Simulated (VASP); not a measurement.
# KMgF3 (Pm-3m) in VASP: elastic constants with PBEsol

Aim: the elastic constants of KMgF3 with PBEsol.

All numbers are computed with VASP 6.6.1; they aren't measurements. Logs are shortened: lines on timing, memory, paths and dates and some standing lists are left out, and cuts for length are marked.

**1. The cell of the first run**

The structure is cubic, space group Pm-3m (No. 221). The conventional cell has a = 4.006 Å, b = 4.006 Å, c = 4.006 Å, α = 90.00°, β = 90.00°, γ = 90.00°. K (site symmetry m-3m) has 12 F at 2.83 Å and 8 Mg at 3.47 Å within 3.7 Å. Within 2.7 Å of Mg (site symmetry m-3m) lie 6 F at 2.00 Å. F (site symmetry 4/mmm) has 2 Mg at 2.00 Å within 2.7 Å.

**2. Elastic constants, PBEsol**

The input, INCAR:

```
SYSTEM = KMgF3
  ALGO = Normal
  EDIFF = 1E-8
  ENCUT = 600
  GGA = PS
  IBRION = 6
  ISIF = 3
  ISMEAR = 0
  LASPH = .TRUE.
  LCHARG = .TRUE.
  LREAL = .FALSE.
  LWAVE = .FALSE.
  NBANDS = 24
  NELM = 80
  NFREE = 2
  NSW = 1
  POTIM = 0.015
  PREC = Accurate
  SIGMA = 0.01
```

The input, KPOINTS:

```
k-points
0
G
  6 6 6
  0 0 0
```

The input, POSCAR:

```
KMgF3
1.0
    4.0060000000      0.0000000000      0.0000000000
    0.0000000000      4.0060000000      0.0000000000
    0.0000000000      0.0000000000      4.0060000000
K Mg F
1 1 3
Direct
    0.5000000000      0.5000000000      0.5000000000
    0.0000000000      0.0000000000      0.0000000000
    0.5000000000      0.0000000000      0.0000000000
    0.0000000000      0.5000000000      0.0000000000
    0.0000000000      0.0000000000      0.5000000000
```

Potentials or basis: VASP PAW PBE potentials, release 64 (K_sv, Mg, F).

Started as:

```
$ cat potpaw_PBE.64/K_sv/POTCAR potpaw_PBE.64/Mg/POTCAR potpaw_PBE.64/F/POTCAR > POTCAR
$ mpirun -np 1 vasp_std > vasp.out
```

OUTCAR:

```text
SYSTEM = KMgF3
   EDIFF = 1E-8
   ENCUT = 600
   GGA = PS
   IBRION = 6
   ISIF = 3
   ISMEAR = 0
   LASPH = .TRUE.
   LREAL = .FALSE.
   NELM = 80
   NFREE = 2
   NSW = 1
   POTIM = 0.015
   PREC = Accurate

 ion  position               nearest neighbor table
   1  0.500  0.500  0.500-   3 2.83   4 2.83   5 2.83   3 2.83   4 2.83   3 2.83   5 2.83   3 2.83
                             4 2.83   5 2.83   4 2.83   5 2.83   2 3.47   2 3.47   2 3.47   2 3.47
   2  0.000  0.000  0.000-   3 2.00   4 2.00   5 2.00   5 2.00   4 2.00   3 2.00   1 3.47   1 3.47
                             1 3.47   1 3.47   1 3.47   1 3.47   1 3.47   1 3.47
   3  0.500  0.000  0.000-   2 2.00   2 2.00   1 2.83   1 2.83   1 2.83   1 2.83
   4  0.000  0.500  0.000-   2 2.00   2 2.00   1 2.83   1 2.83   1 2.83   1 2.83
   5  0.000  0.000  0.500-   2 2.00   2 2.00   1 2.83   1 2.83   1 2.83   1 2.83

  LATTYP: Found a simple cubic cell.
 ALAT       =     4.0060000000

  Lattice vectors:

 A1 = (   4.0060000000,   0.0000000000,   0.0000000000)
 A2 = (   0.0000000000,   4.0060000000,   0.0000000000)
 A3 = (   0.0000000000,   0.0000000000,   4.0060000000)

Analysis of symmetry for initial positions (statically):
=====================================================================
 Subroutine PRICEL returns:
 Original cell was already a primitive cell.

 Routine SETGRP: Setting up the symmetry group for a
 simple cubic supercell.

 Subroutine GETGRP returns: Found 48 space group operations
 (whereof 48 operations were pure point group operations)
 out of a pool of 48 trial point group operations.

The static configuration has the point symmetry O_h .

Analysis of symmetry for dynamics (positions and initial velocities):
=====================================================================
 Subroutine PRICEL returns:
[... 1023 lines left out ...]
------------------------ aborting loop because EDIFF is reached ----------------------------------------

  FORCE on cell =-STRESS in cart. coord.  units (eV):
  Direction    XX          YY          ZZ          XY          YZ          ZX
  --------------------------------------------------------------------------------------
  -------------------------------------------------------------------------------------
  Total       -0.4977185     -0.4976312     -0.4972007      0.0000000      0.0000000      0.0000000
  in kB      -12.4039938    -12.4018167    -12.3910901      0.0000000      0.0000000      0.0000000
  external PRESSURE =     -12.3989669 kB  Pullay stress =       0.0000000 kB
[... 20 lines left out ...]
  FREE ENERGIE OF THE ION-ELECTRON SYSTEM (eV)
  ---------------------------------------------------
  free  energy   TOTEN  =       -25.2679240344 eV

  energy  without entropy=      -25.2679240344  energy(sigma->0) =      -25.26792403

 INTERNAL STRAIN TENSORS FROM STRAINED CELLS
 ============================================

 INTERNAL STRAIN TENSOR FOR ION    1 for displacements in x,y,z  (eV/Angst):
          X           Y           Z          XY          YZ          ZX
  --------------------------------------------------------------------------------
  x     0.00000     0.00000     0.00000     0.00000     0.00000    -0.00000
  y     0.00000     0.00000     0.00000     0.00000     0.00000     0.00000
  z     0.00000     0.00000     0.00000     0.00000     0.00000     0.00000

 INTERNAL STRAIN TENSORS FROM DISPLACED ATOMS
 ============================================

 INTERNAL STRAIN TENSOR FOR ION    1 for displacements in x,y,z  (eV/Angst):
          X           Y           Z          XY          YZ          ZX
  --------------------------------------------------------------------------------
  x     0.00000     0.00000     0.00000     0.00000     0.00000     0.00000
  y     0.00000     0.00000     0.00000     0.00000     0.00000     0.00000
  z     0.00000     0.00000     0.00000     0.00000     0.00000     0.00000

 INTERNAL STRAIN TENSOR FOR ION    5 for displacements in x,y,z  (eV/Angst):
          X           Y           Z          XY          YZ          ZX
  --------------------------------------------------------------------------------
  x     0.00000     0.00000     0.00000     0.00000     0.00000     0.00000
  y     0.00000     0.00000     0.00000     0.00000     0.00000     0.00000
  z     0.00000     0.00000     0.00000     0.00000     0.00000     0.00000

 Eigenvectors and eigenvalues of the dynamical matrix
 ----------------------------------------------------

   1 f  =   13.533291 THz    85.032177 2PiTHz  451.422004 cm-1    55.969170 meV
             X         Y         Z           dx          dy          dz
      2.003000  2.003000  2.003000    -0.013617    0.003755    0.000000
      0.000000  0.000000  0.000000     0.529283   -0.145965   -0.000000
      2.003000  0.000000  0.000000    -0.791530   -0.029236   -0.000000
      0.000000  2.003000  0.000000     0.106011    0.218287    0.000000
      0.000000  0.000000  2.003000     0.106011   -0.029236   -0.000000
[... 105 lines left out ...]
  15 f/i=    0.020765 THz     0.130471 2PiTHz    0.692651 cm-1     0.085878 meV
             X         Y         Z           dx          dy          dz
      2.003000  2.003000  2.003000     0.515108   -0.242176   -0.068544
      0.000000  0.000000  0.000000     0.403508   -0.189708   -0.053694
      2.003000  0.000000  0.000000     0.356098   -0.166987   -0.047263
      0.000000  2.003000  0.000000     0.355182   -0.167418   -0.047263
      0.000000  0.000000  2.003000     0.355182   -0.166987   -0.047385

--------------------------------------------------------------------------------------------------------

 ELASTIC MODULI CONTR FROM IONIC RELAXATION (kBar)
 Direction    XX          YY          ZZ          XY          YZ          ZX
 --------------------------------------------------------------------------------
 XX           0.0000      0.0000      0.0000      0.0000      0.0000      0.0000
 YY           0.0000      0.0000      0.0000      0.0000      0.0000      0.0000
 ZZ           0.0000      0.0000      0.0000      0.0000      0.0000      0.0000
 XY           0.0000      0.0000      0.0000      0.0000      0.0000      0.0000
 YZ           0.0000      0.0000      0.0000      0.0000      0.0000      0.0000
 ZX           0.0000      0.0000      0.0000      0.0000      0.0000      0.0000
 --------------------------------------------------------------------------------

 TOTAL ELASTIC MODULI (kBar)
 Direction    XX          YY          ZZ          XY          YZ          ZX
 --------------------------------------------------------------------------------
 XX        1316.3433    383.0829    383.0829     -0.0000      0.0000      0.0000
 YY         383.0829   1316.3433    383.0829      0.0000      0.0000     -0.0000
 ZZ         383.0829    383.0829   1316.3433     -0.0000     -0.0000     -0.0000
 XY          -0.0000      0.0000     -0.0000    447.2587      0.0000      0.0000
 YZ           0.0000      0.0000     -0.0000      0.0000    447.2587      0.0000
 ZX           0.0000     -0.0000     -0.0000      0.0000      0.0000    447.2587
 --------------------------------------------------------------------------------
```

stdout:

```text
POSCAR found type information on POSCAR K MgF
 POSCAR found :  3 types and       5 ions
 scaLAPACK will be used
 -----------------------------------------------------------------------------
|                                                                             |
|                                                                             |
|     You enforced a specific xc type in the INCAR file but a different       |
|     I HOPE YOU KNOW WHAT YOU ARE DOING!                                     |
|                                                                             |
[... 41 lines left out ...]
 Finite differences progress:
 bond charge predicted
 Finite differences progress:
 bond charge predicted
 Finite differences progress:
 bond charge predicted
 Finite differences progress:
 bond charge predicted
 Finite differences progress:
 bond charge predicted
 Finite differences progress:
```

Run time: 20 min. Hardware: 1 thread of Intel Xeon Platinum 8375C at 2.90GHz (Ice Lake), shared host; peak memory 0.36 GiB.

Results:

| Property | Result |
| --- | --- |
| Elastic constants C11, C12, C44 | 130, 37, 45 GPa |
| Voigt bulk modulus | 68 GPa |
| Highest phonon frequency at Γ, LO-TO splitting left out | 451 cm⁻¹ |

Phonon frequencies in cm⁻¹ (negative: imaginary):
| q point | frequencies |
| --- | --- |
| (0.000, 0.000, 0.000) | -1 -1 -1 142 142 142 183 183 183 284 284 284 451 451 451 |

Elastic tensor in Voigt notation (GPa, in the Cartesian axes of the cell as first typed):
```
130  37  37   0   0   0
 37 130  37   0   0   0
 37  37 130   0   0   0
  0   0   0  45   0   0
  0   0   0   0  45   0
  0   0   0   0   0  45
```

Clamped-ion elastic tensor (GPa):
```
130  37  37   0   0   0
 37 130  37   0   0   0
 37  37 130   0   0   0
  0   0   0  45   0   0
  0   0   0   0  45   0
  0   0   0   0   0  45
```

Pressure term: the cell is under a tension of 1.2 GPa (a pressure of −1.2 GPa), the mean of the first three numbers on OUTCAR's first "in kB" line. That line isn't among those quoted here. By convention, VASP's IBRION = 6 tables give the curvature of the energy in logarithmic strain, while the moduli and stability follow from the slopes of stress against strain. In a stressed cell the two differ by the pressure in the nine constants of the upper-left block (C11, C12, …, C33). So 1.2 GPa was taken from those nine, and the others, such as C44, are unchanged. That makes C11 130 GPa in place of 132, and the Voigt bulk modulus 68 GPa in place of 69. The table in the OUTCAR excerpt is as VASP printed it.

Caveat: the cell is under stress, which shifts elastic constants; the PAW data sets were made with another functional, which shifts forces and pressure a little.
